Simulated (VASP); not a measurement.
A run of VASP 6.6.1 is set up as follows.

The input INCAR:

```
SYSTEM = B15N16
PREC = Accurate
ENCUT = 520
EDIFF = 1E-6
ISMEAR = -1
SIGMA = 0.01
LREAL = Auto
LASPH = .TRUE.
NELM = 200
ALGO = Normal
ISIF = 2
LWAVE = .FALSE.
LCHARG = .FALSE.
ISPIN = 2
MAGMOM = 0 0 0 0 0 0 0 0 0 0 0 0 0 0 0 0.12 0.03 0.01 0.01 0.03 0.17 0.03 0.01 0.01 0.03 0.06 0.01 0.01 0.01 0.01 0.17
LORBIT = 11
NUPDOWN = 1.0
GGA = PE
NBANDS = 88
NELECT = 127.0
GGA_COMPAT = .FALSE.
```

File KPOINTS:

```
regular mesh
0
G
  1 1 1
  0 0 0
```

The input POSCAR:

```
B15N16
1.0
   -3.6241103800      3.6241103800     -3.6241103800
    3.6241103800      3.6241103800      3.6241103800
    3.6241103800     -3.6241103800     -3.6241103800
B N
15 16
Direct
    0.1732263740      0.1628711430      0.2496001515
    0.0056801526      0.2487556684      0.7590299995
    0.0053781475      0.4965000542      0.4988236589
   -0.0058968954      0.7459924551      0.2494388706
    0.2484916036      0.0057011233      0.7587455159
    0.2512662156      0.5136866168      0.2494362492
    0.2478224739      0.7548790498      0.0009536133
    0.4963138016      0.0033689647      0.4979551699
    0.5183289975      0.2519906692      0.2494334899
    0.4934164009      0.4929480100     -0.0096322949
    0.4960860215      0.7391843016      0.7398615712
    0.7483330295     -0.0062060748      0.2494394224
    0.7560012562      0.2471319596      0.0000558758
    0.7392109288      0.4963834738      0.7401624726
    0.7524948785      0.7520315924      0.5085311447
   -0.0258954585     -0.0279045033      0.2494300408
    0.0106169504      0.2687328469      0.0173961313
   -0.0018848764      0.4982593825      0.7490699000
    0.0005703469      0.7484965179      0.5068460415
    0.2689800800      0.0112470360      0.0203876241
    0.2458666836      0.2456442842      0.7723638925
    0.2426512738      0.5007410950      0.4814665717
    0.2485908004      0.7575704689      0.2494610829
    0.4984780568     -0.0013513661      0.7498096678
    0.4980449850      0.2402971788      0.4785327482
    0.5062543101      0.5048928725      0.2494490800
    0.4920799349      0.7434547289     -0.0072536422
    0.7487913489      0.0001579698      0.5061603560
    0.7600679094      0.2482180192      0.2494456308
    0.7431774194      0.4910896229     -0.0079492612
    0.7229487309      0.7227364030      0.7265100187
```

Potentials or basis: VASP PAW PBE potentials, release 64 (B, N).

The run is started by

```sh
$ cat potpaw_PBE.64/B/POTCAR potpaw_PBE.64/N/POTCAR > POTCAR
$ mpirun -np 1 vasp_gam > vasp.out
```

Problem. Predict the largest force.

Solution. 0.042 eV/Å.

Forces on the atoms (eV/Å):
```
B    0.027  0.016  0.021
B    0.003 -0.012  0.026
B    0.012 -0.008  0.001
B   -0.017 -0.013 -0.018
B   -0.023 -0.018 -0.010
B   -0.013  0.030 -0.010
B   -0.008 -0.008  0.003
B    0.001 -0.007 -0.010
B    0.016  0.012  0.011
B    0.005  0.017 -0.004
B    0.024 -0.009  0.000
B    0.019 -0.007  0.019
B    0.000 -0.009  0.008
B   -0.007 -0.013 -0.018
B   -0.005  0.020  0.006
N   -0.007  0.040 -0.009
N   -0.018 -0.015 -0.002
N    0.002 -0.004 -0.003
N   -0.007  0.004 -0.008
N   -0.017 -0.008  0.019
N   -0.008  0.012  0.013
N   -0.005 -0.016 -0.020
N    0.003 -0.002  0.006
N   -0.004 -0.008 -0.002
N    0.020 -0.006 -0.009
N    0.001 -0.007  0.002
N   -0.001  0.004  0.007
N    0.006  0.003  0.004
N   -0.008  0.001 -0.007
N   -0.006  0.006 -0.003
N    0.013  0.004 -0.012
```

Caveat: the k points lie up to 1.23 Å⁻¹ apart; the cell carries a net charge on a neutralising background, which shifts energy and pressure; the total moment is fixed, so each spin has its own Fermi level.

Timing: the PBE single point behind this (31 atoms in its input) took 54 s of wall time on one MPI rank of AMD EPYC 9R45 (Zen 5). The host was shared with other jobs, which can slow a run.
